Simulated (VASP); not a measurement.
# H (a cell with a defect) in VASP: notebook

H (a cell with a defect) is run at these levels: PBE; tasks: single point.

Everything below comes from runs of VASP 6.6.1. Logs are shortened: lines on timing, memory, paths and dates and some standing lists are left out, and cuts for length are marked.

## Step 1: The cell of the first run

The cell holds a defect, 33 atoms: a = 8.715 Å, b = 8.715 Å, c = 8.715 Å, α = 105.97°, β = 105.97°, γ = 116.73°.

## Step 2: Single point, PBE (with an interstitial atom, then relaxed in part)

The input, INCAR:

```
PREC     = Accurate       # precision mode
ENCUT    = 520            # plane-wave cutoff, eV
EDIFF    = 1E-6           # SCF threshold, eV
ISMEAR   = 0              # smearing method
SIGMA    = 0.01           # smearing width, eV
LREAL    = Auto         
LASPH    = T              # aspherical terms in the spheres
NELM     = 100            # most SCF steps
ALGO     = Normal         # electronic algorithm
ISIF     = 2              # what is computed and relaxed
LWAVE    = F              # write WAVECAR
LCHARG   = F              # write CHGCAR
GGA      = PE             # functional
NBANDS   = 38             # bands
NELECT   = 32.0
```

The input, KPOINTS:

```
Automatic mesh
0
Gamma
  2 2 2
  0.5 0.5 0.5
```

The input, POSCAR:

```
H
1.0
   -7.4194710012      0.0000000000     -4.5711276508
    7.4194710012      0.0000000000     -4.5711276508
    0.0000000000     -7.4194710012      4.5711276508
H
33
Direct
    0.3099514732      0.0538700592      0.7713829896
    0.2548032421      0.2541835728      0.4542930250
    0.0063600589      0.2563600589      0.8277599809
    0.1786000780      0.4286000780      0.1722400191
    0.3301589362      0.8336704332      0.0000000000
    0.0041835728      0.5048032421      0.4542930250
    0.0324870697      0.7885684837      0.2286170104
   -0.0620479035      0.0563892347      0.0000000000
    0.8038700592      0.5599514732      0.7713829896
    0.8005102171      0.7998905479      0.5457069750
    0.7927260884      0.0427260884      0.1868537879
    0.8063892347      0.1879520965      0.0000000000
    0.6058723006      0.8558723006      0.8131462121
    0.5498905479      0.0505102171      0.5457069750
    0.5385684837      0.2824870697      0.2286170104
    0.5836704332      0.5801589362      0.0000000000
    0.6994897829      0.4951967579      0.7493803307
    0.6961299408      0.7175129303      0.5060814140
    0.5620479035      0.8120479035      0.8684371382
    0.6936107653      0.9436107653      0.1315628618
    0.7072739116      0.1441276994      0.0000000000
    0.4675129303      0.9461299408      0.5060814140
    0.4958164272      0.2001094521      0.2506196693
    0.4936399411      0.5713999220      0.0000000000
    0.2451967579      0.9494897829      0.7493803307
    0.1900485268      0.2114315163      0.4939185860
    0.1698410638      0.4198410638      0.2535114970
    0.3213999220      0.7436399411      0.0000000000
    0.9163295668      0.1663295668      0.7464885030
    0.9614315163      0.4400485268      0.4939185860
    0.9501094521      0.7458164272      0.2506196693
    0.8941276994      0.9572739116      0.0000000000
    0.7500000000      0.0000000000      0.0000000000
```

Potentials or basis: VASP PAW PBE potentials, release 64 (H).

Started as:

```
$ cat potpaw_PBE.64/H/POTCAR > POTCAR
$ mpirun -np 1 vasp_std > vasp.out
```

OUTCAR:

```text
PREC = Accurate
   ENCUT = 520
   EDIFF = 1E-6
   ISMEAR = 0
   LREAL = Auto
   LASPH = T
   NELM = 100
   ISIF = 2
   GGA = PE
   NELECT = 32.0

 ion  position               nearest neighbor table
   1  0.310  0.054  0.771-  25 0.75
   2  0.255  0.254  0.454-  26 0.75
   3  0.006  0.256  0.828-  29 0.75
   4  0.179  0.429  0.172-  27 0.75
   5  0.330  0.834  0.000-  28 0.75
   6  0.004  0.505  0.454-  30 0.75
[... 24 lines left out ...]
  31  0.950  0.746  0.251-   7 0.75
  32  0.894  0.957  0.000-   8 0.77
  33  0.750  0.000  0.000-

  LATTYP: Found a body centered tetragonal cell.
 ALAT       =    10.4927165155
 C/A-ratio  =     0.8712953684

  Lattice vectors:

 A1 = (  -7.4194710012,   0.0000000000,  -4.5711276508)
 A2 = (   7.4194710012,   0.0000000000,  -4.5711276508)
 A3 = (   0.0000000000,  -7.4194710012,   4.5711276508)

Analysis of symmetry for initial positions (statically):
=====================================================================
 Subroutine PRICEL returns:
 Original cell was already a primitive cell.

 Routine SETGRP: Setting up the symmetry group for a
 body centered tetragonal supercell.

 Subroutine GETGRP returns: Found  8 space group operations
 (whereof  2 operations were pure point group operations)
 out of a pool of 16 trial point group operations.

The static configuration has the point symmetry C_1h.
 The point group associated with its full space group is D_2d.

Analysis of symmetry for dynamics (positions and initial velocities):
=====================================================================
 Subroutine PRICEL returns:
 Original cell was already a primitive cell.

 Routine SETGRP: Setting up the symmetry group for a
 body centered tetragonal supercell.

 Subroutine GETGRP returns: Found  8 space group operations
 (whereof  2 operations were pure point group operations)
 out of a pool of 16 trial point group operations.

The dynamic configuration has the point symmetry C_1h.
 The point group associated with its full space group is D_2d.

 Subroutine INISYM returns: Found  8 space group operations
 (whereof  2 operations are pure point group operations),
 and found     1 'primitive' translations

----------------------------------------------------------------------------------------

[... 136 lines left out ...]
   IBRION =     -1    ionic relax: 0-MD 1-quasi-New 2-CG
   NFREE  =      0    steps in history (QN), initial steepest desc. (CG)
   ISIF   =      2    stress and relaxation
   ISYM   =      2    0-nonsym 1-usesym 2-fastsym
   POTIM  = 0.5000    time-step for ionic-motion
   TEBEG  =    0.0;   TEEND  =   0.0 temperature during run
   PSTRESS=    0.0 pullay stress
   NELECT =      32.0000    total number of electrons
   NUPDOWN=      -1.0000    fix difference up-down
   EMIN   =  10.00;   EMAX   =-10.00  energy-range for DOS
   EFERMI =   0.00;   METHOD = LEGACY
   ISMEAR =     0;   SIGMA  =   0.01  broadening in eV -4-tet -1-fermi 0-gaus
   EFERMI_NEDOS =   21; number of points for ismear=-14 and -15
   IALGO  =     38    algorithm
   IMIX   =      4    mixing-type and parameters
     AMIX     =   0.40;   BMIX     =  1.00
     AMIX_MAG =   1.60;   BMIX_MAG =  1.00
  volume/ion in A,a.u.               =      15.25       102.92
  Fermi-wavevector in a.u.,A,eV,Ry     =   0.653419  1.234783  5.809094  0.426956
  Thomas-Fermi vector in A             =   1.723653
   LORBIT       =      0    0 simple, 1 ext, 2 COOP (PROOUT), +10 PAW based schemes
   GGA     = PE    functional components
   LHFCALC =     F    Hartree Fock is set to
   AEXX    =    0.0000 exact exchange contribution
   IVDW    =     0    specifies the selected vdW correction
   LEPSILON=     F    determine dielectric tensor
   LRPA    =     F    only Hartree local field effects (RPA)
 non-spin polarized calculation
 Gauss-broadening in eV      SIGMA  =   0.01
  energy-cutoff  :      520.00
  volume of cell :      503.27
 maximum number of plane-waves:     13593
 NGX is ok and might be reduce to    70

 number of electron      31.9999995 magnetization

 Free energy of the ion-electron system (eV)
  ---------------------------------------------------
  ext. energy  EPLUGINS =         0.00000000
  ---------------------------------------------------
  free energy    TOTEN  =      -104.61293974 eV

  energy without entropy =     -104.61293974  energy(sigma->0) =     -104.61293974

 E-fermi :  -8.4253     XC(G=0):  -4.5690

 val. band max:       -8.5284999324   @ k =  -0.2500   0.2500   0.2500
 cond. band min:      -3.5284787677   @ k =  -0.2500  -0.2500   0.2500
 fundamental gap:      5.0000211647
 Fermi energy:        -8.4252515800

 k-point     1 :       0.2500    0.2500    0.2500
  band No.  band energies     occupation
      1     -15.7539      2.00000
      2     -11.4950      2.00000
      3     -11.3767      2.00000
      4     -11.3767      2.00000
      5      -9.6109      2.00000
      6      -9.5846      2.00000
[... 82 lines left out ...]
     27       1.8994      0.00000
     28       2.0085      0.00000
 [bands above 28 left out]

------------------------ aborting loop because EDIFF is reached ----------------------------------------

  FORCE on cell =-STRESS in cart. coord.  units (eV):
  Direction    XX          YY          ZZ          XY          YZ          ZX
  --------------------------------------------------------------------------------------
  -------------------------------------------------------------------------------------
  Total       -2.2679685     -2.2679685     -2.1926763      0.0000000      0.0000000     -0.0000000
  in kB       -7.2201859     -7.2201859     -6.9804894      0.0000000      0.0000000     -0.0000000
  external PRESSURE =      -7.1402871 kB  Pullay stress =       0.0000000 kB

 VOLUME and BASIS-vectors are now :
 -----------------------------------------------------------------------------
  energy-cutoff  :      520.00
  volume of cell :      503.27
      direct lattice vectors                 reciprocal lattice vectors
    -7.419471001  0.000000000 -4.571127651    -0.067390249 -0.067390249 -0.109382200
     7.419471001  0.000000000 -4.571127651     0.067390249 -0.067390249 -0.109382200
     0.000000000 -7.419471001  4.571127651     0.000000000 -0.134780498  0.000000000

 POSITION                                       TOTAL-FORCE (eV/Angst)
 -----------------------------------------------------------------------------------
     -1.89999     -5.72325      1.86302         0.003952     -0.002037     -0.002839
     -0.00460     -3.37061     -0.25001        -0.002213      0.002645     -0.003809
      1.85487     -6.14154      2.58287         0.000000      0.010418      0.005059
      1.85487     -1.27793     -1.98826         0.000000     -0.010418      0.005059
      3.73579      0.00000     -5.32001        -0.010447      0.000000      0.007076
      3.71433     -3.37061     -0.25001         0.002213      0.002645     -0.003809
[... 25 lines left out ...]
      0.46851      0.00000     -8.46299         0.021437      0.000000     -0.019464
     -5.56460      0.00000     -3.42835        -0.000000      0.000000     -0.000000
 -----------------------------------------------------------------------------------
    total drift:                                0.000000     -0.000000      0.000000

  FREE ENERGIE OF THE ION-ELECTRON SYSTEM (eV)
  ---------------------------------------------------
  free  energy   TOTEN  =      -104.6129397402 eV

  energy  without entropy=     -104.6129397402  energy(sigma->0) =     -104.61293974
```

It took 3.9 min on 1 thread of Intel Xeon Platinum 8375C at 2.90GHz (Ice Lake), shared host; peak memory 0.59 GiB.

Results:

```yaml
Free_energy: -104.6129 eV
Largest_force: 0.029 eV/Å
```

Forces in eV/Å, atoms in the order of the input:
```
H    0.004 -0.002 -0.003
H   -0.002  0.003 -0.004
H    0.000  0.010  0.005
H    0.000 -0.010  0.005
H   -0.010  0.000  0.007
H    0.002  0.003 -0.004
H   -0.004  0.002 -0.003
H   -0.015  0.000  0.025
H   -0.004 -0.002 -0.003
H   -0.002 -0.003 -0.004
H    0.000  0.021  0.019
H    0.015  0.000  0.025
H    0.000 -0.021  0.019
H    0.002 -0.003 -0.004
H    0.004  0.002 -0.003
H    0.010  0.000  0.007
H    0.003  0.002  0.004
H    0.002  0.004  0.003
H    0.000  0.015 -0.025
H    0.000 -0.015 -0.025
H   -0.021  0.000 -0.019
H   -0.002  0.004  0.003
H   -0.003 -0.002  0.004
H   -0.010  0.000 -0.005
H   -0.003  0.002  0.004
H    0.002 -0.004  0.003
H    0.000  0.010 -0.007
H    0.010  0.000 -0.005
H    0.000 -0.010 -0.007
H   -0.002 -0.004  0.003
H    0.003 -0.002  0.004
H    0.021  0.000 -0.019
H    0.000  0.000  0.000
```

Caveat: the cell carries a net charge on a neutralising background, which shifts energy and pressure; the cell differs from its parent crystal (with an interstitial atom, then relaxed in part); the cell is charged against a uniform background, so pressure and absolute levels hang on convention.

## Step 3: Single point, PBE (with an interstitial atom, then relaxed in part)

The input, INCAR:

```
SYSTEM = H
ALGO = Normal
EDIFF = 1E-6
ENCUT = 520
GGA = PE
ISIF = 2
ISMEAR = 0
LASPH = .True.
LCHARG = .False.
LREAL = Auto
LWAVE = .False.
NBANDS = 38
NELECT = 34.0
NELM = 80
PREC = Accurate
SIGMA = 0.01
```

KPOINTS is that of step 2.

The input, POSCAR:

```
H
1.0
   -7.4194710012      0.0000000000     -4.5711276508
    7.4194710012      0.0000000000     -4.5711276508
    0.0000000000     -7.4194710012      4.5711276508
H
33
Direct
    0.2749834687      0.0103102753      0.7639169557
    0.3175716780      0.2895276944      0.5699434332
   -0.1060457549      0.1439542451      0.7798113681
    0.1141428770      0.3641428770      0.2201886319
    0.4843291322      0.8967637162      0.0000000000
    0.0395276944      0.5675716780      0.5699434332
   -0.0036066804      0.7610665130      0.2360830443
    0.0344792920     -0.0740326655      0.0000000000
    0.7603102753      0.5249834687      0.7639169557
    0.7476282448      0.7195842613      0.4300565668
    0.8060350953      0.0560350953      0.2620212175
    0.6759673345      0.2844792920      0.0000000000
    0.5440138778      0.7940138778      0.7379787825
    0.4695842613     -0.0023717552      0.4300565668
    0.5110665130      0.2463933196      0.2360830443
    0.6467637162      0.7343291322      0.0000000000
    0.7523717552      0.4324283220      0.7219560165
    0.7396897247      0.7536066804      0.5146731934
    0.4655207080      0.7155207080      0.6414880425
    0.8240326655      1.0740326655      0.3585119575
    0.6939649047      0.2059861222      0.0000000000
    0.5036066804      0.9896897247      0.5146731934
    0.4604723056      0.2804157387      0.2780439835
    0.6060457549      0.6358571230      0.0000000000
    0.1824283220      1.0023717552      0.7219560165
    0.2250165313      0.2389334870      0.4853268066
    0.0156708678      0.2656708678      0.1624345840
    0.3858571230      0.8560457549      0.0000000000
    0.8532362838      0.1032362838      0.8375654160
    0.9889334870      0.4750165313      0.4853268066
    1.0304157387      0.7104723056      0.2780439835
    0.9559861222      0.9439649047      0.0000000000
    0.7500000000      0.0000000000      0.0000000000
```

Potentials or basis: VASP PAW PBE potentials, release 64 (H).

Started as:

```
$ cat potpaw_PBE.64/H/POTCAR > POTCAR
$ mpirun -np 1 vasp_std > vasp.out
```

Wall time 3.3 min (1 thread of Intel Xeon Platinum 8375C at 2.90GHz (Ice Lake), shared host); peak memory 0.6 GiB.

Results (log left out):

- Free energy: -112.5589 eV
- Largest force: 0.013 eV/Å

Forces on the atoms (eV/Å):
```
H    0.011  0.005  0.004
H    0.003  0.012  0.005
H    0.000 -0.001  0.006
H    0.000  0.001  0.006
H    0.000  0.000  0.006
H   -0.003  0.012  0.005
H   -0.011 -0.005  0.004
H    0.005  0.000  0.003
H   -0.011  0.005  0.004
H    0.003 -0.012  0.005
H    0.000 -0.005  0.005
H   -0.005  0.000  0.003
H    0.000  0.005  0.005
H   -0.003 -0.012  0.005
H    0.011 -0.005  0.004
H    0.000  0.000  0.006
H    0.012 -0.003 -0.005
H   -0.005  0.011 -0.004
H    0.000 -0.005 -0.003
H    0.000  0.005 -0.003
H    0.005  0.000 -0.005
H    0.005  0.011 -0.004
H   -0.012  0.003 -0.005
H    0.001  0.000 -0.006
H   -0.012 -0.003 -0.005
H   -0.005 -0.011 -0.004
H    0.000  0.000 -0.006
H   -0.001  0.000 -0.006
H    0.000  0.000 -0.006
H    0.005 -0.011 -0.004
H    0.012  0.003 -0.005
H   -0.005  0.000 -0.005
H    0.000  0.000  0.000
```

Levels at points of the mesh, in eV from the Fermi level:
```tsv
k point	band 15	band 16	band 17	band 18	band 19	band 20
(0.25, 0.25, 0.25)	-5.79	-5.72	-0.05	2.98	3.44	3.45
```

Caveat: the cell carries a net charge on a neutralising background, which shifts energy and pressure; the cell differs from its parent crystal (with an interstitial atom, then relaxed in part); the cell is charged against a uniform background, so pressure and absolute levels hang on convention.

(Part 1 of 2 ends here.)
